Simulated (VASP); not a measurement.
# Cr2O3 (Pn-3m) in VASP: single point with PBE

Aim: the single point of Cr2O3 with PBE.

Everything below comes from runs of VASP 6.6.1. Logs are shortened: lines on timing, memory, paths and dates and some standing lists are left out, and cuts for length are marked.

### Step 1. The cell of the first run

The structure is cubic, space group Pn-3m (No. 224). The conventional cell has a = 4.557 Å, b = 4.557 Å, c = 4.557 Å, α = 90.00°, β = 90.00°, γ = 90.00°. Within 2.6 Å of Cr (site symmetry -3m) lie 6 O at 1.97 Å. Within 2.6 Å of O (site symmetry -42m) lie 4 Cr at 1.97 Å and 4 O at 2.28 Å.

### Step 2. Single point, PBE

INCAR

```
SYSTEM = Cr2O3
PREC     = Accurate       ! precision mode
ENCUT    = 600            ! plane-wave cutoff, eV
EDIFF    = 1E-6           ! SCF threshold, eV
ISMEAR   = -1             ! smearing method
SIGMA    = 0.06122561905347299 ! smearing width, eV
LREAL    = .False.        ! projectors in reciprocal space
LASPH    = .True.         ! aspherical terms in the spheres
NELM     = 120            ! most SCF steps
ALGO     = Normal         ! electronic algorithm
ISIF     = 2              ! what is computed and relaxed
LWAVE    = .False.        ! write WAVECAR
LCHARG   = .True.         ! write CHGCAR
GGA      = PE             ! functional
LVHAR    = .True.       
NBANDS   = 53             ! bands
GGA_COMPAT= .False.      
KPAR     = 4
```

KPOINTS

```
Automatic mesh
0
Gamma
  24 24 24
  0 0 0
```

POSCAR

```
Cr2O3
1.0
    4.5567546958      0.0000000000      0.0000000000
    0.0000000000      4.5567546958      0.0000000000
    0.0000000000      0.0000000000      4.5567546958
Cr O
4 6
Direct
    0.2500000000      0.2500000000      0.2500000000
    0.7500000000      0.7500000000      0.2500000000
    0.7500000000      0.2500000000      0.7500000000
    0.2500000000      0.7500000000      0.7500000000
    0.5000000000      0.0000000000      0.0000000000
    0.0000000000      0.5000000000      0.0000000000
    0.0000000000      0.0000000000      0.5000000000
    0.5000000000      0.5000000000      0.0000000000
    0.5000000000      0.0000000000      0.5000000000
    0.0000000000      0.5000000000      0.5000000000
```

Potentials or basis: VASP PAW PBE potentials, release 64 (Cr_pv, O).

Started as:

```bash
$ cat potpaw_PBE.64/Cr_pv/POTCAR potpaw_PBE.64/O/POTCAR > POTCAR
$ mpirun -np 4 vasp_std > vasp.out
```

OUTCAR:

```text
SYSTEM = Cr2O3
   PREC = Accurate
   ENCUT = 600
   EDIFF = 1E-6
   ISMEAR = -1
   LREAL = .False.
   LASPH = .True.
   NELM = 120
   ISIF = 2
   GGA = PE

 ion  position               nearest neighbor table
   1  0.250  0.250  0.250-   5 1.97   6 1.97   7 1.97   8 1.97   9 1.97  10 1.97
   2  0.750  0.750  0.250-   5 1.97   6 1.97   7 1.97   8 1.97   9 1.97  10 1.97
   3  0.750  0.250  0.750-   5 1.97   6 1.97   7 1.97   8 1.97   9 1.97  10 1.97
   4  0.250  0.750  0.750-   5 1.97   6 1.97   7 1.97   8 1.97   9 1.97  10 1.97
   5  0.500  0.000  0.000-   1 1.97   2 1.97   3 1.97   4 1.97
   6  0.000  0.500  0.000-   1 1.97   2 1.97   3 1.97   4 1.97
   7  0.000  0.000  0.500-   1 1.97   2 1.97   3 1.97   4 1.97
   8  0.500  0.500  0.000-   1 1.97   2 1.97   3 1.97   4 1.97
   9  0.500  0.000  0.500-   1 1.97   2 1.97   3 1.97   4 1.97
  10  0.000  0.500  0.500-   1 1.97   2 1.97   3 1.97   4 1.97

  LATTYP: Found a simple cubic cell.
 ALAT       =     4.5567546958

  Lattice vectors:

 A1 = (   4.5567546958,   0.0000000000,   0.0000000000)
 A2 = (   0.0000000000,   4.5567546958,   0.0000000000)
 A3 = (   0.0000000000,   0.0000000000,   4.5567546958)

Analysis of symmetry for initial positions (statically):
=====================================================================
 Subroutine PRICEL returns:
 Original cell was already a primitive cell.

 Routine SETGRP: Setting up the symmetry group for a
 simple cubic supercell.

 Subroutine GETGRP returns: Found 48 space group operations
 (whereof 24 operations were pure point group operations)
 out of a pool of 48 trial point group operations.

The static configuration has the point symmetry T_d .
 The point group associated with its full space group is O_h .

Analysis of symmetry for dynamics (positions and initial velocities):
=====================================================================
 Subroutine PRICEL returns:
 Original cell was already a primitive cell.

 Routine SETGRP: Setting up the symmetry group for a
 simple cubic supercell.

 Subroutine GETGRP returns: Found 48 space group operations
 (whereof 24 operations were pure point group operations)
 out of a pool of 48 trial point group operations.

The dynamic configuration has the point symmetry T_d .
 The point group associated with its full space group is O_h .

 Subroutine INISYM returns: Found 48 space group operations
 (whereof 24 operations are pure point group operations),
 and found     1 'primitive' translations

----------------------------------------------------------------------------------------

                                     Primitive cell

  volume of cell :      94.6165

  direct lattice vectors                    reciprocal lattice vectors
     4.556754696  0.000000000  0.000000000     0.219454429  0.000000000  0.000000000
     0.000000000  4.556754696  0.000000000     0.000000000  0.219454429  0.000000000
     0.000000000  0.000000000  4.556754696     0.000000000  0.000000000  0.219454429

  length of vectors
     4.556754696  4.556754696  4.556754696     0.219454429  0.219454429  0.219454429

  position of ions in fractional coordinates (direct lattice)
     0.250000000  0.250000000  0.250000000
     0.750000000  0.750000000  0.250000000
     0.750000000  0.250000000  0.750000000
     0.250000000  0.750000000  0.750000000
     0.500000000  0.000000000  0.000000000
     0.000000000  0.500000000  0.000000000
     0.000000000  0.000000000  0.500000000
     0.500000000  0.500000000  0.000000000
     0.500000000  0.000000000  0.500000000
     0.000000000  0.500000000  0.500000000

  ion indices of the primitive-cell ions
   primitive index   ion index
                 1           1
                 2           2
                 3           3
                 4           4
                 5           5
                 6           6
                 7           7
                 8           8
                 9           9
                10          10

----------------------------------------------------------------------------------------

 KPOINTS: Automatic mesh

Automatic generation of k-mesh.
 Grid dimensions read from file:
 generate k-points for:   24   24   24

 Generating k-lattice:

  Cartesian coordinates                     Fractional coordinates (reciprocal lattice)
     0.009143935  0.000000000  0.000000000     0.041666667  0.000000000  0.000000000
     0.000000000  0.009143935  0.000000000     0.000000000  0.041666667  0.000000000
     0.000000000  0.000000000  0.009143935     0.000000000  0.000000000  0.041666667

  Length of vectors
     0.009143935  0.009143935  0.009143935

  Shift w.r.t. Gamma in fractional coordinates (k-lattice)
     0.000000000  0.000000000  0.000000000

 Subroutine IBZKPT returns following result:
 ===========================================

 Found    455 irreducible k-points:

 Following reciprocal coordinates:
            Coordinates               Weight
  0.000000  0.000000  0.000000      1.000000
  0.041667  0.000000  0.000000      6.000000
  0.083333  0.000000  0.000000      6.000000
  0.125000  0.000000  0.000000      6.000000
  0.166667  0.000000  0.000000      6.000000
  0.208333  0.000000  0.000000      6.000000
[... 16 lines left out ...]
  0.416667  0.041667  0.000000     24.000000
  0.458333  0.041667  0.000000     24.000000
 [... further k-points ...]
   k-points           NKPTS =    455   k-points in BZ     NKDIM =    455   number of bands    NBANDS=     53
   number of dos      NEDOS =    301   number of ions     NIONS =     10
   total plane-waves  NPLWV =  46656
   dimension x,y,z NGX =    36 NGY =   36 NGZ =   36
   dimension x,y,z NGXF=    72 NGYF=   72 NGZF=   72
   ions per type =               4   6
   NGX,Y,Z   is equivalent  to a cutoff of  13.13, 13.13, 13.13 a.u.
   NGXF,Y,Z  is equivalent  to a cutoff of  26.27, 26.27, 26.27 a.u.
 SYSTEM =  Cr2O3
   PREC   = accura    normal or accurate (medium, high low for compatibility)
   ISTART =      0    job   : 0-new  1-cont  2-samecut
   ICHARG =      2    charge: 1-file 2-atom 10-const
   ISPIN  =      1    spin polarized calculation?
   LNONCOLLINEAR =      F non collinear calculations
   LSORBIT =      F    spin-orbit coupling
   LASPH  =      T    aspherical Exc in radial PAW
   ENCUT  =  600.0 eV  44.10 Ry    6.64 a.u.   9.10  9.10  9.10*2*pi/ulx,y,z
   NELM   =    120;   NELMIN=  2; NELMDL= -5     # of ELM steps
   EDIFF  = 0.1E-05   stopping-criterion for ELM
   LREAL  =      F    real-space projection
   EDIFFG = 0.1E-04   stopping-criterion for IOM
   NSW    =      0    number of steps for IOM
   IBRION =     -1    ionic relax: 0-MD 1-quasi-New 2-CG
   NFREE  =      0    steps in history (QN), initial steepest desc. (CG)
   ISIF   =      2    stress and relaxation
   ISYM   =      2    0-nonsym 1-usesym 2-fastsym
   POTIM  = 0.5000    time-step for ionic-motion
   TEBEG  =    0.0;   TEEND  =   0.0 temperature during run
   PSTRESS=    0.0 pullay stress
   NELECT =      84.0000    total number of electrons
   NUPDOWN=      -1.0000    fix difference up-down
   EMIN   =  10.00;   EMAX   =-10.00  energy-range for DOS
   EFERMI =   0.00;   METHOD = LEGACY
   ISMEAR =    -1;   SIGMA  =   0.06  broadening in eV -4-tet -1-fermi 0-gaus
   EFERMI_NEDOS =   21; number of points for ismear=-14 and -15
   IALGO  =     38    algorithm
   IMIX   =      4    mixing-type and parameters
     AMIX     =   0.40;   BMIX     =  1.00
     AMIX_MAG =   1.60;   BMIX_MAG =  1.00
  volume/ion in A,a.u.               =       9.46        63.85
  Fermi-wavevector in a.u.,A,eV,Ry     =   1.573423  2.973339 33.683416  2.475661
  Thomas-Fermi vector in A             =   2.674710
   LORBIT       =      0    0 simple, 1 ext, 2 COOP (PROOUT), +10 PAW based schemes
   GGA     = PE    functional components
   LHFCALC =     F    Hartree Fock is set to
   AEXX    =    0.0000 exact exchange contribution
   IVDW    =     0    specifies the selected vdW correction
   LEPSILON=     F    determine dielectric tensor
   LRPA    =     F    only Hartree local field effects (RPA)
 non-spin polarized calculation
  energy-cutoff  :      600.00
  volume of cell :       94.62
 maximum number of plane-waves:      3184
   NGX = 19   NGY = 19   NGZ = 19

 number of electron      83.9999990 magnetization

 Free energy of the ion-electron system (eV)
  ---------------------------------------------------
  ext. energy  EPLUGINS =         0.00000000
  ---------------------------------------------------
  free energy    TOTEN  =       -79.10118516 eV

  energy without entropy =      -78.77778654  energy(sigma->0) =      -78.93948585

 E-fermi :   7.7522     XC(G=0): -12.3253

 val. band max:        7.7521169507   @ k =   0.3333   0.3333   0.1250
 cond. band min:       7.7530681217   @ k =   0.3333   0.2083   0.1667
 fundamental gap:      0.0009511710
 Fermi energy:         7.7522428667

 k-point     1 :       0.0000    0.0000    0.0000
  band No.  band energies     occupation
      1     -36.1090      2.00000
      2     -36.1090      2.00000
      3     -36.0148      2.00000
      4     -36.0148      2.00000
      5     -36.0148      2.00000
      6     -35.9849      2.00000
[... 45 lines left out ...]
     52      10.6190      0.00000
     53      10.6190      0.00000

 k-point     2 :       0.0417    0.0000    0.0000
  band No.  band energies     occupation
      1     -36.1086      2.00000
      2     -36.1085      2.00000
      3     -36.0152      2.00000
      4     -36.0147      2.00000
      5     -36.0147      2.00000
      6     -35.9855      2.00000
[... 45 lines left out ...]
     52      10.6188      0.00000
     53      10.6634      0.00000
[... 1174 lines left out ...]
     52      10.6247      0.00000
     53      10.6517      0.00000

 k-point    24 :       0.4583    0.0417    0.0000
  band No.  band energies     occupation
      1     -36.0680      2.00000
      2     -36.0557      2.00000
      3     -36.0555      2.00000
      4     -36.0395      2.00000
      5     -36.0075      2.00000
      6     -36.0075      2.00000
[... 45 lines left out ...]
     52      10.5507      0.00000
     53      10.6407      0.00000

 [... further k-points ...]

------------------------ aborting loop because EDIFF is reached ----------------------------------------

  FORCE on cell =-STRESS in cart. coord.  units (eV):
  Direction    XX          YY          ZZ          XY          YZ          ZX
  --------------------------------------------------------------------------------------
  -------------------------------------------------------------------------------------
  Total        3.1997350      3.1997350      3.1997350      0.0000000      0.0000000     -0.0000000
  in kB       54.1823255     54.1823255     54.1823255      0.0000000      0.0000000     -0.0000000
  external PRESSURE =      54.1823255 kB  Pullay stress =       0.0000000 kB

 VOLUME and BASIS-vectors are now :
 -----------------------------------------------------------------------------
  energy-cutoff  :      600.00
  volume of cell :       94.62
      direct lattice vectors                 reciprocal lattice vectors
     4.556754696  0.000000000  0.000000000     0.219454429  0.000000000  0.000000000
     0.000000000  4.556754696  0.000000000     0.000000000  0.219454429  0.000000000
     0.000000000  0.000000000  4.556754696     0.000000000  0.000000000  0.219454429

 POSITION                                       TOTAL-FORCE (eV/Angst)
 -----------------------------------------------------------------------------------
      1.13919      1.13919      1.13919        -0.000000     -0.000000      0.000000
      3.41757      3.41757      1.13919         0.000000     -0.000000      0.000000
      3.41757      1.13919      3.41757        -0.000000     -0.000000      0.000000
      1.13919      3.41757      3.41757        -0.000000      0.000000     -0.000000
      2.27838      0.00000      0.00000         0.000000     -0.000000     -0.000000
      0.00000      2.27838      0.00000         0.000000      0.000000     -0.000000
      0.00000      0.00000      2.27838         0.000000      0.000000      0.000000
      2.27838      2.27838      0.00000        -0.000000     -0.000000     -0.000000
      2.27838      0.00000      2.27838        -0.000000      0.000000      0.000000
      0.00000      2.27838      2.27838        -0.000000      0.000000      0.000000
 -----------------------------------------------------------------------------------
    total drift:                               -0.000000      0.000000     -0.000000

  FREE ENERGIE OF THE ION-ELECTRON SYSTEM (eV)
  ---------------------------------------------------
  free  energy   TOTEN  =       -79.1011851581 eV

  energy  without entropy=      -78.7777865444  energy(sigma->0) =      -78.93948585
```

It took 6.6 min on 4 MPI ranks of Intel Xeon Platinum 8488C (Sapphire Rapids), shared host; peak memory 1.7 GiB.

Results:

* Free energy: -79.1012 eV
* Pressure: 5.4 GPa
* Band gap on the k mesh: zero (bands 42 and 43 overlap by 0.19 eV)

Caveat: the cell stands under pressure; the run has no spin polarisation; semilocal functionals often make such compounds metallic where correlation or magnetic order opens a gap, which also shifts bond lengths. With open d or f shells a metallic result of PBE can be an artefact of self-interaction; +U or a hybrid may open a gap.
